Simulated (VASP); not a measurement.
A run of VASP 6.6.1:

The input INCAR:

```
SYSTEM = SiPdRu5
ALGO = Normal
EDIFF = 1E-6
ENCUT = 500
GGA = PE
GGA_COMPAT = .False.
ISIF = 2
ISMEAR = 0
LASPH = .True.
LCHARG = .True.
LELF = .True.
LREAL = .False.
LVHAR = .True.
LWAVE = .False.
NBANDS = 51
NELM = 120
PREC = Accurate
SIGMA = 0.2
```

KPOINTS

```
k-points
0
Gamma
  5 5 2
  0 0 0
```

Contents of POSCAR:

```
SiPdRu5
1.0
    4.9459204650      0.0000000000      0.0000000000
   -2.4729602325      4.2832927678      0.0000000000
    0.0000000000      0.0000000000      9.1743856771
Si Ru Pd
1 5 1
Direct
    0.0000000000      0.0000000000      0.5000000000
    0.0000000000      0.0000000000      0.2674060765
    0.0000000000      0.0000000000      0.7325939235
    0.5000000000      0.0000000000      0.5000000000
    0.0000000000      0.5000000000      0.5000000000
    0.5000000000      0.5000000000      0.5000000000
    0.0000000000      0.0000000000      0.0000000000
```

Potentials or basis: VASP PAW PBE potentials, release 64 (Si, Ru_pv, Pd).

The run is started by

```bash
$ cat potpaw_PBE.64/Si/POTCAR potpaw_PBE.64/Ru_pv/POTCAR potpaw_PBE.64/Pd/POTCAR > POTCAR
$ mpirun -np 1 vasp_std > vasp.out
```

Hardware: 1 thread of Intel Xeon 8481C (shared host).

Task: How long does it take, and how much memory?

Result: It took 100 s on 1 thread of Intel Xeon 8481C, with other jobs on the host, peak memory 0.33 GiB. Counts: scf iterations 18, k points 10.
